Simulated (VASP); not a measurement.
# Pb (Fm-3m) in VASP: notebook

Runs on Pb. Level: PBE. Tasks: single point.

Program: VASP 6.6.1. These are calculated values, not measurements. Logs are shortened: lines on timing, memory, paths and dates and some standing lists are left out, and cuts for length are marked.

### Step 1. The cell of the first run

The structure is cubic, space group Fm-3m (No. 225). Conventional cell: a = 4.747 Å, b = 4.747 Å, c = 4.747 Å, α = 90.00°, β = 90.00°, γ = 90.00°. Within 4.4 Å of Pb (site symmetry m-3m) lie 12 Pb at 3.36 Å.

### Step 2. Single point, PBE (26.74 Å³/atom)

Contents of INCAR:

```
SYSTEM = Pb
PREC     = Accurate       ! precision mode
ENCUT    = 500            ! plane-wave cutoff, eV
EDIFF    = 1E-6           ! SCF threshold, eV
ISMEAR   = 0              ! smearing method
SIGMA    = 0.05           ! smearing width, eV
LREAL    = .FALSE.        ! projectors in reciprocal space
LASPH    = .TRUE.         ! aspherical terms in the spheres
NELM     = 120            ! most SCF steps
ALGO     = Normal         ! electronic algorithm
ISIF     = 2              ! what is computed and relaxed
LWAVE    = .FALSE.        ! write WAVECAR
LCHARG   = .FALSE.        ! write CHGCAR
GGA      = PE             ! functional
NBANDS   = 13             ! bands
GGA_COMPAT= .FALSE.
```

Contents of KPOINTS:

```
regular mesh
0
G
  16 16 16
  0 0 0
```

Contents of POSCAR:

```
Pb
1.0
    0.0000000000      2.3734982501      2.3734982501
    2.3734982501      0.0000000000      2.3734982501
    2.3734982501      2.3734982501      0.0000000000
Pb
1
Direct
    0.0000000000      0.0000000000      0.0000000000
```

Potentials or basis: VASP PAW PBE potentials, release 64 (Pb_d).

Command:

```bash
cat potpaw_PBE.64/Pb_d/POTCAR > POTCAR
mpirun -np 1 vasp_std > vasp.out
```

OUTCAR:

```text
SYSTEM = Pb
   PREC = Accurate
   ENCUT = 500
   EDIFF = 1E-6
   ISMEAR = 0
   LREAL = .FALSE.
   LASPH = .TRUE.
   NELM = 120
   ISIF = 2
   GGA = PE

 ion  position               nearest neighbor table
   1  0.000  0.000  0.000-

  LATTYP: Found a face centered cubic cell.
 ALAT       =     4.7469965002

  Lattice vectors:

 A1 = (   0.0000000000,   2.3734982501,   2.3734982501)
 A2 = (   2.3734982501,   0.0000000000,   2.3734982501)
 A3 = (   2.3734982501,   2.3734982501,   0.0000000000)

Analysis of symmetry for initial positions (statically):
=====================================================================
 Subroutine PRICEL returns:
 Original cell was already a primitive cell.

 Routine SETGRP: Setting up the symmetry group for a
 face centered cubic supercell.

 Subroutine GETGRP returns: Found 48 space group operations
 (whereof 48 operations were pure point group operations)
 out of a pool of 48 trial point group operations.

The static configuration has the point symmetry O_h .

Analysis of symmetry for dynamics (positions and initial velocities):
=====================================================================
 Subroutine PRICEL returns:
 Original cell was already a primitive cell.

 Routine SETGRP: Setting up the symmetry group for a
 face centered cubic supercell.

 Subroutine GETGRP returns: Found 48 space group operations
 (whereof 48 operations were pure point group operations)
 out of a pool of 48 trial point group operations.

The dynamic configuration has the point symmetry O_h .

 Subroutine INISYM returns: Found 48 space group operations
 (whereof 48 operations are pure point group operations),
 and found     1 'primitive' translations

----------------------------------------------------------------------------------------

                                     Primitive cell

  volume of cell :      26.7422

  direct lattice vectors                    reciprocal lattice vectors
     0.000000000  2.373498250  2.373498250    -0.210659519  0.210659519  0.210659519
     2.373498250  0.000000000  2.373498250     0.210659519 -0.210659519  0.210659519
     2.373498250  2.373498250  0.000000000     0.210659519  0.210659519 -0.210659519

  length of vectors
     3.356633416  3.356633416  3.356633416     0.364872990  0.364872990  0.364872990

  position of ions in fractional coordinates (direct lattice)
     0.000000000  0.000000000  0.000000000

  ion indices of the primitive-cell ions
   primitive index   ion index
                 1           1

[... 83 lines left out ...]
   NUPDOWN=      -1.0000    fix difference up-down
   EMIN   =  10.00;   EMAX   =-10.00  energy-range for DOS
   EFERMI =   0.00;   METHOD = LEGACY
   ISMEAR =     0;   SIGMA  =   0.05  broadening in eV -4-tet -1-fermi 0-gaus
   EFERMI_NEDOS =   21; number of points for ismear=-14 and -15
   IALGO  =     38    algorithm
   IMIX   =      4    mixing-type and parameters
     AMIX     =   0.40;   BMIX     =  1.00
     AMIX_MAG =   1.60;   BMIX_MAG =  1.00
  volume/ion in A,a.u.               =      26.74       180.47
  Fermi-wavevector in a.u.,A,eV,Ry     =   1.319427  2.493355 23.686202  1.740887
  Thomas-Fermi vector in A             =   2.449326
   LORBIT       =      0    0 simple, 1 ext, 2 COOP (PROOUT), +10 PAW based schemes
   GGA     = PE    functional components
   LHFCALC =     F    Hartree Fock is set to
   AEXX    =    0.0000 exact exchange contribution
   IVDW    =     0    specifies the selected vdW correction
   LEPSILON=     F    determine dielectric tensor
   LRPA    =     F    only Hartree local field effects (RPA)
 non-spin polarized calculation
 Gauss-broadening in eV      SIGMA  =   0.05
  energy-cutoff  :      500.00
  volume of cell :       26.74
 maximum number of plane-waves:       700
   NGX = 13   NGY = 13   NGZ = 13

 number of electron      14.0000007 magnetization

 Free energy of the ion-electron system (eV)
  ---------------------------------------------------
  ext. energy  EPLUGINS =         0.00000000
  ---------------------------------------------------
  free energy    TOTEN  =        -3.41521034 eV

  energy without entropy =       -3.41467463  energy(sigma->0) =       -3.41494249

 E-fermi :   8.8735     XC(G=0): -10.8031

 val. band max:        8.8467105078   @ k =   0.3750   0.2500   0.0000
 cond. band min:       8.9053915487   @ k =  -0.2500   0.3125   0.1250
 fundamental gap:      0.0586810409
 Fermi energy:         8.8735416258

 k-point     1 :       0.0000    0.0000    0.0000
  band No.  band energies     occupation
      1      -8.4119      2.00000
      2      -8.4119      2.00000
      3      -8.4119      2.00000
      4      -8.2073      2.00000
      5      -8.2073      2.00000
      6      -3.8952      2.00000
      7      17.2262      0.00000
      8      17.2262      0.00000
      9      17.2262      0.00000
     10      18.5889      0.00000
     11      21.7401      0.00000
     12      22.2531      0.00000
     13      22.2531      0.00000
[... 354 lines left out ...]
  band No.  band energies     occupation
      1      -8.4173      2.00000
      2      -8.3938      2.00000
      3      -8.3854      2.00000
      4      -8.2178      2.00000
      5      -8.2003      2.00000
      6      -3.6670      2.00000
      7      15.2517      0.00000
      8      16.0210      0.00000
      9      17.3688      0.00000
     10      18.5758      0.00000
     11      21.9223      0.00000
     12      22.3199      0.00000
     13      23.0141      0.00000

 [... further k-points ...]

------------------------ aborting loop because EDIFF is reached ----------------------------------------

  FORCE on cell =-STRESS in cart. coord.  units (eV):
  Direction    XX          YY          ZZ          XY          YZ          ZX
  --------------------------------------------------------------------------------------
  -------------------------------------------------------------------------------------
  Total        1.8346384      1.8346384      1.8346384     -0.0000000      0.0000000      0.0000000
  in kB      109.9168600    109.9168600    109.9168600     -0.0000000      0.0000000      0.0000000
  external PRESSURE =     109.9168600 kB  Pullay stress =       0.0000000 kB

 VOLUME and BASIS-vectors are now :
 -----------------------------------------------------------------------------
  energy-cutoff  :      500.00
  volume of cell :       26.74
      direct lattice vectors                 reciprocal lattice vectors
     0.000000000  2.373498250  2.373498250    -0.210659519  0.210659519  0.210659519
     2.373498250  0.000000000  2.373498250     0.210659519 -0.210659519  0.210659519
     2.373498250  2.373498250  0.000000000     0.210659519  0.210659519 -0.210659519

 POSITION                                       TOTAL-FORCE (eV/Angst)
 -----------------------------------------------------------------------------------
      0.00000      0.00000      0.00000         0.000000     -0.000000     -0.000000
 -----------------------------------------------------------------------------------
    total drift:                               -0.000000      0.000000     -0.000000

  FREE ENERGIE OF THE ION-ELECTRON SYSTEM (eV)
  ---------------------------------------------------
  free  energy   TOTEN  =        -3.4152103440 eV

  energy  without entropy=       -3.4146746320  energy(sigma->0) =       -3.41494249
```

stdout:

```text
POSCAR found type information on POSCAR Pb
 POSCAR found :  1 types and       1 ions
 scaLAPACK will be used
 LDA part: xc-table for (Slater+PW92), standard interpolation
 POSCAR, INCAR and KPOINTS ok, starting setup
 FFT: planning ... GRIDC
 FFT: planning ... GRID_SOFT
 FFT: planning ... GRID
 WAVECAR not read
 entering main loop
```

Run time: 21 s. Hardware: 1 thread of Intel Xeon (Emerald Rapids), shared host; peak memory 0.17 GiB.

Results:

| Property | Result |
| --- | --- |
| Free energy | -3.4152 eV |
| Pressure | 11.0 GPa |
| Band gap on the k mesh | zero (bands 7 and 8 overlap by 10.40 eV) |

Levels at points of the mesh, in eV from the Fermi level:
```
           k point  band 4  band 5  band 6  band 7  band 8  band 9  band 10  band 11
(0.00, 0.00, 0.00)  -17.08  -17.08  -12.77    8.35    8.35    8.35     9.72    12.87
(0.50, 0.00, 0.00)  -16.89  -16.89   -8.34   -4.96    6.21    6.21     9.20    10.59
(0.50, 0.50, 0.00)  -16.84  -16.84   -6.61   -3.89    2.09    2.09     5.71     6.99
```

Caveat: the cell stands under pressure; spin-orbit coupling is left out, which moves the levels of the heavy elements.

### Step 3. Single point, PBE (25.47 Å³/atom)

This run uses another cell than the first one, of 25.47 Å³/atom.

Contents of INCAR:

```
PREC = Accurate ; ENCUT = 500
EDIFF = 1E-6 ; ISMEAR = 0
SIGMA = 0.05 ; LREAL = False
LASPH = True ; NELM = 120
ALGO = Normal ; ISIF = 2
LWAVE = False ; LCHARG = True
GGA = PE ; LELF = True
LVHAR = True ; NBANDS = 13
GGA_COMPAT = False
```

Contents of KPOINTS:

```
regular mesh
0
Gamma
  16 16 16
```

Contents of POSCAR:

```
Pb
1.0
    0.0000000000      2.3352093248      2.3352093248
    2.3352093248      0.0000000000      2.3352093248
    2.3352093248      2.3352093248      0.0000000000
Pb
1
Direct
    0.0000000000      0.0000000000      0.0000000000
```

Potentials or basis: VASP PAW PBE potentials, release 64 (Pb_d).

Command:

```bash
cat potpaw_PBE.64/Pb_d/POTCAR > POTCAR
mpirun -np 1 vasp_std > vasp.out
```

Wall time 12 s (1 thread of Intel Xeon 8481C, shared host); peak memory 0.17 GiB.

It converged, with:

```
Free energy            : -3.3090 eV
Pressure               : 15.8 GPa
Band gap on the k mesh : zero (bands 7 and 8 overlap by 10.90 eV)
```

Levels at points of the mesh, in eV from the Fermi level:
```csv
k point,band 3,band 4,band 5,band 6,band 7,band 8,band 9,band 10,band 11,band 12
"(0.00, 0.00, 0.00)",-17.38,-17.15,-17.15,-13.20,8.73,8.73,8.73,9.68,13.46,13.77
"(0.50, 0.00, 0.00)",-17.37,-16.93,-16.93,-8.42,-5.26,6.48,6.48,9.17,11.08,12.22
"(0.50, 0.50, 0.00)",-16.94,-16.87,-16.87,-6.56,-4.15,2.11,2.11,5.86,7.16,19.09
```

Caveat: the cell stands under pressure; spin-orbit coupling is left out, which moves the levels of the heavy elements.

### Step 4. Single point, PBE (30.79 Å³/atom)

This run uses another cell than the first one, of 30.79 Å³/atom.

Contents of INCAR:

```
PREC     = Accurate       # precision mode
ENCUT    = 500            # plane-wave cutoff, eV
EDIFF    = 1E-6           # SCF threshold, eV
ISMEAR   = 0              # smearing method
SIGMA    = 0.05           # smearing width, eV
LREAL    = F              # projectors in reciprocal space
LASPH    = T              # aspherical terms in the spheres
NELM     = 120            # most SCF steps
ALGO     = Normal         # electronic algorithm
ISIF     = 2              # what is computed and relaxed
LWAVE    = F              # write WAVECAR
LCHARG   = F              # write CHGCAR
GGA      = PE             # functional
NBANDS   = 13             # bands
GGA_COMPAT= F
```

Contents of KPOINTS:

```
Automatic mesh
0
Gamma
  16 16 16
```

Contents of POSCAR:

```
Pb
1.0
    0.0000000000      2.4875893545      2.4875893545
    2.4875893545      0.0000000000      2.4875893545
    2.4875893545      2.4875893545      0.0000000000
Pb
1
Direct
    0.0000000000      0.0000000000      0.0000000000
```

Command:

```bash
cat potpaw_PBE.64/Pb_d/POTCAR > POTCAR
mpirun -np 1 vasp_std > vasp.out
```

It took 39 s on 1 thread of Intel Xeon 8481C, shared host; peak memory 0.19 GiB.

It converged, with:

- Free energy: -3.5598 eV
- Pressure: 1.5 GPa
- Band gap on the k mesh: zero (bands 7 and 8 overlap by 8.95 eV)

Levels at points of the mesh, in eV from the Fermi level:
| k point | band 3 | band 4 | band 5 | band 6 | band 7 | band 8 | band 9 | band 10 | band 11 | band 12 |
| --- | --- | --- | --- | --- | --- | --- | --- | --- | --- | --- |
| (0.00, 0.00, 0.00) | -17.15 | -17.01 | -17.01 | -11.73 | 7.22 | 7.22 | 7.22 | 9.67 | 11.07 | 12.29 |
| (0.50, 0.00, 0.00) | -17.13 | -16.88 | -16.88 | -8.20 | -4.21 | 5.42 | 5.42 | 9.15 | 9.25 | 11.03 |
| (0.50, 0.50, 0.00) | -16.89 | -16.85 | -16.85 | -6.82 | -3.29 | 1.95 | 1.95 | 5.25 | 6.52 | 18.09 |

Caveat: spin-orbit coupling is left out, which moves the levels of the heavy elements.

### Step 5. Summary

| cell | gap on the mesh (eV) | pressure (GPa) |
| --- | --- | --- |
| a = 3.357 Å, angles 60.0°, 1 atom | none | 11.0 |
| a = 3.302 Å, angles 60.0°, 1 atom | none | 15.8 |
| a = 3.518 Å, angles 60.0°, 1 atom | none | 1.5 |

Alike in all rows: task single point; level PBE; potentials or basis VASP PAW PBE potentials, release 64 (Pb_d); no spin polarisation; k mesh 16 × 16 × 16; cutoff (eV) 500; smearing gaussian 0.05 eV.

Caveats: spin-orbit coupling is left out, which moves the levels of the heavy elements; the cell stands under pressure (at least some runs).

Absolute energies hang on the potentials; compare differences alone.

The gap in the log of VASP goes by the Fermi energy; the results here count the filled bands.